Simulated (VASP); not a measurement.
# AlNi (R3m) in VASP: notebook

The runs below take AlNi through single point, with PBE, PBE+U.

Everything below comes from runs of VASP 6.6.1. Logs are shortened: lines on timing, memory, paths and dates and some standing lists are left out, and cuts for length are marked.

## 1. The cell of the first run

It takes space group R3m (No. 160, trigonal). The conventional cell has a = 4.091 Å, b = 4.091 Å, c = 5.011 Å, α = 90.00°, β = 90.00°, γ = 120.00°. Al (site symmetry 3m) has 8 Ni at 2.32 to 2.69 Å and 6 Al at 2.89 Å within 3.1 Å. Within 3.1 Å of Ni (site symmetry 3m) lie 8 Al at 2.32 to 2.69 Å and 6 Ni at 2.89 Å.

## 2. Single point, PBE

INCAR

```
PREC = Accurate ; ENCUT = 600
EDIFF = 1E-6 ; ISMEAR = 0
SIGMA = 0.15 ; LREAL = False
LASPH = True ; NELM = 120
ALGO = Normal ; ISIF = 2
LWAVE = False ; LCHARG = False
GGA = PE ; NBANDS = 14
GGA_COMPAT = False
```

KPOINTS

```
regular mesh
0
Gamma
  20 20 20
```

POSCAR

```
AlNi
1.0
    2.8930835326      0.0000000000      0.0000000000
    0.0000000000      2.8930835326      0.0000000000
    0.0000000000      0.0000000000      2.8930835326
Al Ni
1 1
Direct
    0.0000000000      0.0000000000      0.0000000000
    0.4625820775      0.4625820775      0.4625820775
```

Potentials or basis: VASP PAW PBE potentials, release 64 (Al, Ni).

The run is started by

```bash
cat potpaw_PBE.64/Al/POTCAR potpaw_PBE.64/Ni/POTCAR > POTCAR
mpirun -np 1 vasp_std > vasp.out
```

OUTCAR:

```text
PREC = Accurate
   ENCUT = 600
   EDIFF = 1E-6
   ISMEAR = 0
   LREAL = False
   LASPH = True
   NELM = 120
   ISIF = 2
   GGA = PE

 ion  position               nearest neighbor table
   1  0.000  0.000  0.000-   2 2.32   2 2.45   2 2.45   2 2.45   2 2.57   2 2.57   2 2.57   2 2.69

   2  0.463  0.463  0.463-   1 2.32   1 2.45   1 2.45   1 2.45   1 2.57   1 2.57   1 2.57   1 2.69

  LATTYP: Found a simple cubic cell.
 ALAT       =     2.8930835326

  Lattice vectors:

 A1 = (   2.8930835326,   0.0000000000,   0.0000000000)
 A2 = (   0.0000000000,   2.8930835326,   0.0000000000)
 A3 = (   0.0000000000,   0.0000000000,   2.8930835326)

Analysis of symmetry for initial positions (statically):
=====================================================================
 Subroutine PRICEL returns:
 Original cell was already a primitive cell.

 Routine SETGRP: Setting up the symmetry group for a
 simple cubic supercell.

 Subroutine GETGRP returns: Found  6 space group operations
 (whereof  6 operations were pure point group operations)
 out of a pool of 48 trial point group operations.

The static configuration has the point symmetry C_3v.

Analysis of symmetry for dynamics (positions and initial velocities):
=====================================================================
 Subroutine PRICEL returns:
 Original cell was already a primitive cell.

 Routine SETGRP: Setting up the symmetry group for a
 simple cubic supercell.

 Subroutine GETGRP returns: Found  6 space group operations
 (whereof  6 operations were pure point group operations)
 out of a pool of 48 trial point group operations.

The dynamic configuration has the point symmetry C_3v.

 Subroutine INISYM returns: Found  6 space group operations
 (whereof  6 operations are pure point group operations),
 and found     1 'primitive' translations

----------------------------------------------------------------------------------------

                                     Primitive cell

  volume of cell :      24.2149

  direct lattice vectors                    reciprocal lattice vectors
     2.893083533  0.000000000  0.000000000     0.345651962  0.000000000  0.000000000
     0.000000000  2.893083533  0.000000000     0.000000000  0.345651962  0.000000000
     0.000000000  0.000000000  2.893083533     0.000000000  0.000000000  0.345651962

  length of vectors
     2.893083533  2.893083533  2.893083533     0.345651962  0.345651962  0.345651962

  position of ions in fractional coordinates (direct lattice)
     0.000000000  0.000000000  0.000000000
     0.462582078  0.462582078  0.462582078

  ion indices of the primitive-cell ions
   primitive index   ion index
                 1           1
                 2           2

----------------------------------------------------------------------------------------

 KPOINTS: regular mesh

Automatic generation of k-mesh.
 Grid dimensions read from file:
 generate k-points for:   20   20   20

 Generating k-lattice:

  Cartesian coordinates                     Fractional coordinates (reciprocal lattice)
     0.017282598  0.000000000  0.000000000     0.050000000  0.000000000  0.000000000
     0.000000000  0.017282598  0.000000000     0.000000000  0.050000000  0.000000000
     0.000000000  0.000000000  0.017282598     0.000000000  0.000000000  0.050000000

  Length of vectors
     0.017282598  0.017282598  0.017282598

  Shift w.r.t. Gamma in fractional coordinates (k-lattice)
     0.000000000  0.000000000  0.000000000

 Subroutine IBZKPT returns following result:
 ===========================================

 Found    781 irreducible k-points:

 Following reciprocal coordinates:
            Coordinates               Weight
  0.000000  0.000000  0.000000      1.000000
  0.050000  0.000000  0.000000      6.000000
  0.100000  0.000000  0.000000      6.000000
  0.150000  0.000000  0.000000      6.000000
  0.200000  0.000000  0.000000      6.000000
  0.250000  0.000000  0.000000      6.000000
[... 16 lines left out ...]
 -0.050000  0.300000  0.000000     12.000000
  0.350000  0.050000  0.000000     12.000000
 [... further k-points ...]
   k-points           NKPTS =    781   k-points in BZ     NKDIM =    781   number of bands    NBANDS=     14
   number of dos      NEDOS =    301   number of ions     NIONS =      2
   total plane-waves  NPLWV =  13824
   dimension x,y,z NGX =    24 NGY =   24 NGZ =   24
   dimension x,y,z NGXF=    48 NGYF=   48 NGZF=   48
   ions per type =               1   1
   NGX,Y,Z   is equivalent  to a cutoff of  13.79, 13.79, 13.79 a.u.
   NGXF,Y,Z  is equivalent  to a cutoff of  27.58, 27.58, 27.58 a.u.
 SYSTEM =  unknown system
   PREC   = accura    normal or accurate (medium, high low for compatibility)
   ISTART =      0    job   : 0-new  1-cont  2-samecut
   ICHARG =      2    charge: 1-file 2-atom 10-const
   ISPIN  =      1    spin polarized calculation?
   LNONCOLLINEAR =      F non collinear calculations
   LSORBIT =      F    spin-orbit coupling
   LASPH  =      T    aspherical Exc in radial PAW
   ENCUT  =  600.0 eV  44.10 Ry    6.64 a.u.   5.78  5.78  5.78*2*pi/ulx,y,z
   NELM   =    120;   NELMIN=  2; NELMDL= -5     # of ELM steps
   EDIFF  = 0.1E-05   stopping-criterion for ELM
   LREAL  =      F    real-space projection
   EDIFFG = 0.1E-04   stopping-criterion for IOM
   NSW    =      0    number of steps for IOM
   IBRION =     -1    ionic relax: 0-MD 1-quasi-New 2-CG
   NFREE  =      0    steps in history (QN), initial steepest desc. (CG)
   ISIF   =      2    stress and relaxation
   ISYM   =      2    0-nonsym 1-usesym 2-fastsym
   POTIM  = 0.5000    time-step for ionic-motion
   TEBEG  =    0.0;   TEEND  =   0.0 temperature during run
   PSTRESS=    0.0 pullay stress
   NELECT =      13.0000    total number of electrons
   NUPDOWN=      -1.0000    fix difference up-down
   EMIN   =  10.00;   EMAX   =-10.00  energy-range for DOS
   EFERMI =   0.00;   METHOD = LEGACY
   ISMEAR =     0;   SIGMA  =   0.15  broadening in eV -4-tet -1-fermi 0-gaus
   EFERMI_NEDOS =   21; number of points for ismear=-14 and -15
   IALGO  =     38    algorithm
   IMIX   =      4    mixing-type and parameters
     AMIX     =   0.40;   BMIX     =  1.00
     AMIX_MAG =   1.60;   BMIX_MAG =  1.00
  volume/ion in A,a.u.               =      12.11        81.71
  Fermi-wavevector in a.u.,A,eV,Ry     =   1.330541  2.514358 24.086934  1.770340
  Thomas-Fermi vector in A             =   2.459620
   LORBIT       =      0    0 simple, 1 ext, 2 COOP (PROOUT), +10 PAW based schemes
   GGA     = PE    functional components
   LHFCALC =     F    Hartree Fock is set to
   AEXX    =    0.0000 exact exchange contribution
   IVDW    =     0    specifies the selected vdW correction
   LEPSILON=     F    determine dielectric tensor
   LRPA    =     F    only Hartree local field effects (RPA)
 non-spin polarized calculation
 Gauss-broadening in eV      SIGMA  =   0.15
  energy-cutoff  :      600.00
  volume of cell :       24.21
 maximum number of plane-waves:       840
   NGX = 11   NGY = 11   NGZ = 11

 number of electron      13.0000004 magnetization

 Free energy of the ion-electron system (eV)
  ---------------------------------------------------
  ext. energy  EPLUGINS =         0.00000000
  ---------------------------------------------------
  free energy    TOTEN  =       -10.43880922 eV

  energy without entropy =      -10.42882675  energy(sigma->0) =      -10.43381799

 E-fermi :   9.8458     XC(G=0): -11.9788

 val. band max:        9.8452663160   @ k =  -0.2500   0.4000   0.4500
 cond. band min:       9.8481295742   @ k =  -0.2000   0.4000   0.4000
 fundamental gap:      0.0028632582
 Fermi energy:         9.8458404380

 k-point     1 :       0.0000    0.0000    0.0000
  band No.  band energies     occupation
      1      -1.1824      2.00000
      2       6.6535      2.00000
      3       6.6535      2.00000
      4       8.2767      2.00000
      5       8.3277      2.00000
      6       8.3277      2.00000
      7      15.2977      0.00000
      8      15.2977      0.00000
      9      15.3810      0.00000
     10      17.9874      0.00000
     11      17.9874      0.00000
     12      23.1535      0.00000
     13      30.3638      0.00000
     14      30.3640      0.00000

 k-point     2 :       0.0500    0.0000    0.0000
  band No.  band energies     occupation
      1      -1.1367      2.00000
      2       6.6507      2.00000
      3       6.6640      2.00000
      4       8.2622      2.00000
      5       8.3076      2.00000
      6       8.3247      2.00000
      7      14.7601      0.00000
      8      15.3587      0.00000
      9      15.4444      0.00000
     10      17.9910      0.00000
     11      18.4712      0.00000
     12      23.3126      0.00000
     13      29.8422      0.00000
     14      29.9639      0.00000

 k-point     3 :       0.1000    0.0000    0.0000
  band No.  band energies     occupation
      1      -1.0001      2.00000
      2       6.6368      2.00000
      3       6.6947      2.00000
      4       8.2126      2.00000
      5       8.2505      2.00000
      6       8.3250      2.00000
      7      13.7133      0.00000
      8      15.5385      0.00000
      9      15.6203      0.00000
     10      18.0017      0.00000
     11      19.3457      0.00000
     12      23.8132      0.00000
     13      28.7770      0.00000
     14      28.9176      0.00000
[... 324 lines left out ...]
 k-point    23 :      -0.0500    0.3000    0.0000
  band No.  band energies     occupation
      1       0.4688      2.00000
      2       5.9047      2.00000
      3       6.9478      2.00000
      4       7.8141      2.00000
      5       7.8475      2.00000
      6       8.3480      2.00000
      7      10.0240      0.09300
      8      16.5224      0.00000
      9      17.3589      0.00000
     10      18.5980      0.00000
     11      22.0888      0.00000
     12      23.6808      0.00000
     13      24.2551      0.00000
     14      27.0409      0.00000

 k-point    24 :       0.3500    0.0500    0.0000
  band No.  band energies     occupation
      1       1.0292      2.00000
      2       5.3427      2.00000
      3       7.0164      2.00000
      4       7.7246      2.00000
      5       7.7608      2.00000
      6       8.3610      2.00000
      7       9.5890      1.98455
      8      17.0036      0.00000
      9      17.9771      0.00000
     10      18.7574      0.00000
     11      22.1441      0.00000
     12      22.9316      0.00000
     13      23.4404      0.00000
     14      26.3438      0.00000

 [... further k-points ...]

------------------------ aborting loop because EDIFF is reached ----------------------------------------

  FORCE on cell =-STRESS in cart. coord.  units (eV):
  Direction    XX          YY          ZZ          XY          YZ          ZX
  --------------------------------------------------------------------------------------
  -------------------------------------------------------------------------------------
  Total        0.3456702      0.3456702      0.3456702      0.2545113      0.2545113      0.2545113
  in kB       22.8712355     22.8712355     22.8712355     16.8397121     16.8397121     16.8397121
  external PRESSURE =      22.8712355 kB  Pullay stress =       0.0000000 kB

 VOLUME and BASIS-vectors are now :
 -----------------------------------------------------------------------------
  energy-cutoff  :      600.00
  volume of cell :       24.21
      direct lattice vectors                 reciprocal lattice vectors
     2.893083533  0.000000000  0.000000000     0.345651962  0.000000000  0.000000000
     0.000000000  2.893083533  0.000000000     0.000000000  0.345651962  0.000000000
     0.000000000  0.000000000  2.893083533     0.000000000  0.000000000  0.345651962

 POSITION                                       TOTAL-FORCE (eV/Angst)
 -----------------------------------------------------------------------------------
      0.00000      0.00000      0.00000        -0.665892     -0.665892     -0.665892
      1.33829      1.33829      1.33829         0.665892      0.665892      0.665892
 -----------------------------------------------------------------------------------
    total drift:                               -0.000313     -0.000313     -0.000299

  FREE ENERGIE OF THE ION-ELECTRON SYSTEM (eV)
  ---------------------------------------------------
  free  energy   TOTEN  =       -10.4388092247 eV

  energy  without entropy=      -10.4288267510  energy(sigma->0) =      -10.43381799
```

Run time: 3.9 min. Hardware: 1 thread of Oxide Virtual Turin-like, shared host; peak memory 0.39 GiB.

Results:

| Quantity | Value |
| --- | --- |
| Free energy | -10.4388 eV |
| Pressure | 2.3 GPa |
| Largest force | 1.153 eV/Å |
| Band gap on the k mesh | zero (an odd number of electrons rules out a gap without spin polarisation) |

Forces in eV/Å, atoms in the order of the input:
```
Al  -0.666 -0.666 -0.666
Ni   0.666  0.666  0.666
```

Levels at points of the mesh, in eV from the Fermi level:
```tsv
k point	band 4	band 5	band 6	band 7	band 8	band 9
(0.00, 0.00, 0.00)	-1.57	-1.52	-1.52	5.45	5.45	5.54
(0.50, 0.00, 0.00)	-2.23	-2.21	-1.45	-0.65	8.33	9.95
(0.50, 0.50, 0.00)	-2.74	-2.03	-2.00	-1.01	1.46	2.39
(0.50, 0.50, 0.50)	-0.98	-0.98	1.93	2.00	2.00	3.37
```

Caveat: forces of over 1 eV/Å act on the atoms, so gaps and moduli don't describe the material at rest.

## 3. Single point, PBE+U

INCAR

```
SYSTEM = AlNi
PREC = Accurate
ENCUT = 600
EDIFF = 1E-6
ISMEAR = 0
SIGMA = 0.15
LREAL = .FALSE.
LASPH = .TRUE.
NELM = 200
ALGO = Normal
ISIF = 2
LWAVE = .FALSE.
LCHARG = .TRUE.
LMAXMIX = 4
LDAU = .TRUE.
LDAUTYPE = 2
LDAUL = -1 2
LDAUU = 0 5
LDAUJ = 0 0
LDAUPRINT = 1
GGA = PE
LELF = .TRUE.
LVHAR = .TRUE.
NBANDS = 14
GGA_COMPAT = .FALSE.
```

KPOINTS

```
Automatic mesh
0
G
  20 20 20
  0 0 0
```

POSCAR, as its differences from that of step 2:

```diff
@@ -9,2 +9,2 @@
     0.0000000000      0.0000000000      0.0000000000
-    0.4625820775      0.4625820775      0.4625820775
+    0.5997811267      0.5997811267      0.5997811267
```

Potentials or basis: VASP PAW PBE potentials, release 64 (Al, Ni).

The run is started by

```bash
cat potpaw_PBE.64/Al/POTCAR potpaw_PBE.64/Ni/POTCAR > POTCAR
mpirun -np 1 vasp_std > vasp.out
```

OUTCAR:

```text
SYSTEM = AlNi
   PREC = Accurate
   ENCUT = 600
   EDIFF = 1E-6
   ISMEAR = 0
   LREAL = .FALSE.
   LASPH = .TRUE.
   NELM = 200
   ISIF = 2
   GGA = PE

 ion  position               nearest neighbor table
   1  0.000  0.000  0.000-   2 2.01   2 2.39   2 2.39   2 2.39   2 2.71   2 2.71   2 2.71   2 3.01

   2  0.600  0.600  0.600-   1 2.01   1 2.39   1 2.39   1 2.39   1 2.71   1 2.71   1 2.71   1 3.01

  LATTYP: Found a simple cubic cell.
 ALAT       =     2.8930835326

  Lattice vectors:

 A1 = (   2.8930835326,   0.0000000000,   0.0000000000)
 A2 = (   0.0000000000,   2.8930835326,   0.0000000000)
 A3 = (   0.0000000000,   0.0000000000,   2.8930835326)

Analysis of symmetry for initial positions (statically):
=====================================================================
 Subroutine PRICEL returns:
 Original cell was already a primitive cell.

 Routine SETGRP: Setting up the symmetry group for a
 simple cubic supercell.

 Subroutine GETGRP returns: Found  6 space group operations
 (whereof  6 operations were pure point group operations)
 out of a pool of 48 trial point group operations.

[... 213 lines left out ...]
      6       7.2723      2.00000
      7      15.2210      0.00000
      8      15.2210      0.00000
      9      15.8562      0.00000
     10      17.7420      0.00000
     11      17.7420      0.00000
     12      22.1627      0.00000
     13      29.3970      0.00000
     14      29.3970      0.00000
[... 377 lines left out ...]
      1       1.0106      2.00000
      2       4.8590      2.00000
      3       5.8089      2.00000
      4       6.4327      2.00000
      5       6.7020      2.00000
      6       7.2216      2.00000
      7       8.9436      1.99992
      8      16.8818      0.00000
      9      18.0551      0.00000
     10      18.9000      0.00000
     11      21.1593      0.00000
     12      22.6591      0.00000
     13      23.7904      0.00000
     14      25.5851      0.00000

 [... further k-points ...]

------------------------ aborting loop because EDIFF is reached ----------------------------------------

  FORCE on cell =-STRESS in cart. coord.  units (eV):
  Direction    XX          YY          ZZ          XY          YZ          ZX
  --------------------------------------------------------------------------------------
  -------------------------------------------------------------------------------------
  Total        1.5857496      1.5857496      1.5857496      1.8826070      1.8826070      1.8826070
  in kB      104.9209655    104.9209655    104.9209655    124.5625072    124.5625072    124.5625072
  external PRESSURE =     104.9209655 kB  Pullay stress =       0.0000000 kB

 VOLUME and BASIS-vectors are now :
 -----------------------------------------------------------------------------
  energy-cutoff  :      600.00
  volume of cell :       24.21
      direct lattice vectors                 reciprocal lattice vectors
     2.893083533  0.000000000  0.000000000     0.345651962  0.000000000  0.000000000
     0.000000000  2.893083533  0.000000000     0.000000000  0.345651962  0.000000000
     0.000000000  0.000000000  2.893083533     0.000000000  0.000000000  0.345651962

 POSITION                                       TOTAL-FORCE (eV/Angst)
 -----------------------------------------------------------------------------------
      0.00000      0.00000      0.00000         2.359613      2.359613      2.359613
      1.73522      1.73522      1.73522        -2.359613     -2.359613     -2.359613
 -----------------------------------------------------------------------------------
    total drift:                                0.000280      0.000280      0.000265

  FREE ENERGIE OF THE ION-ELECTRON SYSTEM (eV)
  ---------------------------------------------------
  free  energy   TOTEN  =        -6.7994476149 eV

  energy  without entropy=       -6.7919159636  energy(sigma->0) =       -6.79568179
```

stdout:

```text
POSCAR found type information on POSCAR AlNi
 POSCAR found :  2 types and       2 ions
 scaLAPACK will be used
 LDA part: xc-table for (Slater+PW92), standard interpolation
 POSCAR, INCAR and KPOINTS ok, starting setup
 FFT: planning ... GRIDC
 FFT: planning ... GRID_SOFT
 FFT: planning ... GRID
 WAVECAR not read
 entering main loop
```

It took 4.9 min on 1 thread of Oxide Virtual Turin-like, shared host; peak memory 0.39 GiB.

What came out:

```yaml
Free_energy: -6.7994 eV
Pressure: 10.5 GPa
Largest_force: 4.087 eV/Å
Band_gap_on_the_k_mesh: zero (an odd number of electrons rules out a gap without spin polarisation)
```

Forces on the atoms (eV/Å):
```
Al   2.360  2.360  2.360
Ni  -2.360 -2.360 -2.360
```

Levels at points of the mesh, in eV from the Fermi level:
```
           k point  band 2  band 3  band 4  band 5  band 6  band 7  band 8  band 9  band 10  band 11
(0.00, 0.00, 0.00)   -3.86   -3.86   -2.56   -2.09   -2.09    5.86    5.86    6.49     8.38     8.38
(0.50, 0.00, 0.00)   -6.08   -3.48   -3.02   -2.78   -2.12   -1.09    8.93   10.18    10.18    11.08
(0.50, 0.50, 0.00)   -3.94   -2.97   -2.93   -2.03   -1.88   -1.61    1.61    2.19    12.79    14.13
(0.50, 0.50, 0.50)   -4.43   -4.43   -1.59   -1.59    1.87    2.34    2.34    3.64     4.63     4.63
```

Eigenvalues of the final occupation matrices:
| site | spin | trace | eigenvalues |
| --- | --- | --- | --- |
| site 2 d | 1 | 4.43 | 0.88 0.88 0.88 0.88 0.91 |
| site 2 d | 2 | 4.43 | 0.88 0.88 0.88 0.88 0.91 |

Caveat: the cell stands under pressure; U without spin polarisation on a metal has little footing; the U is typed as a test and isn't derived for this compound; forces of over 1 eV/Å act on the atoms, so gaps and moduli don't describe the material at rest. Spin polarisation is off, so any magnetic state and its effect on volume and gap are missing.
